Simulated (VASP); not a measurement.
Wanted: the native input for a VASP 6.6.1 run.

| Quantity | Value |
| --- | --- |
| Task | single point |
| Functional | PBE |
| Potentials or basis | VASP PAW PBE potentials, release 64 (Ti_sv, H) |
| Cutoff | 520 eV |
| k mesh | 6 × 6 × 1 |
| Occupations | gaussian, width 0.1 eV |
| Spin | no spin polarisation |
| Dipole correction | yes |
| Further INCAR settings | ALGO = Normal; EDIFF = 1e-06; NBANDS = 47 |

The structure of Ti3H lies in POSCAR:

```
Ti3H
1.0
    4.6037402164      0.0000000000      0.0000000000
   -2.3018701082      3.9869559799      0.0000000000
    0.0000000000      0.0000000000     22.4968206792
Ti H
6 2
Direct
    0.6666666667      0.3333333333      0.1778029019
    0.3333333333      0.6666666667      0.2195747837
    0.0000000000      0.0000000000      0.2613466656
    0.6666666667      0.3333333333      0.2980472718
    0.3333333333      0.6666666667      0.3304570052
    0.0000000000      0.0000000000      0.3776898434
    0.3376320199      1.0000000000      0.3976926699
    0.6623679801      1.0000000000      0.3976926699
```

One way to write it, as run:

INCAR

```
SYSTEM = Ti3H
PREC = Accurate ; ENCUT = 520
EDIFF = 1E-6 ; ISMEAR = 0
SIGMA = 0.1 ; LREAL = .False.
LASPH = .True. ; NELM = 80
ALGO = Normal ; ISIF = 2
LWAVE = .False. ; LCHARG = .True.
LDIPOL = .True. ; IDIPOL = 3
DIPOL = 0.5 0.5 0.308 ; GGA = PE
LELF = .True. ; LVHAR = .True.
LVACPOTAV = .True. ; NBANDS = 47
```

KPOINTS

```
regular mesh
0
Gamma
  6 6 1
  0 0 0
```

Potentials or basis: VASP PAW PBE potentials, release 64 (Ti_sv, H).

Command:

```sh
$ cat potpaw_PBE.64/Ti_sv/POTCAR potpaw_PBE.64/H/POTCAR > POTCAR
$ mpirun -np 1 vasp_std > vasp.out
```

Results of the run:

| Item | Value |
| --- | --- |
| Largest force | 2.024 eV/Å |
| Band gap on the k mesh | zero (bands 37 and 38 overlap by 0.27 eV) |

It took 19 min on 1 thread of Intel Xeon 8259CL, with other jobs on the host, peak memory 0.57 GiB.
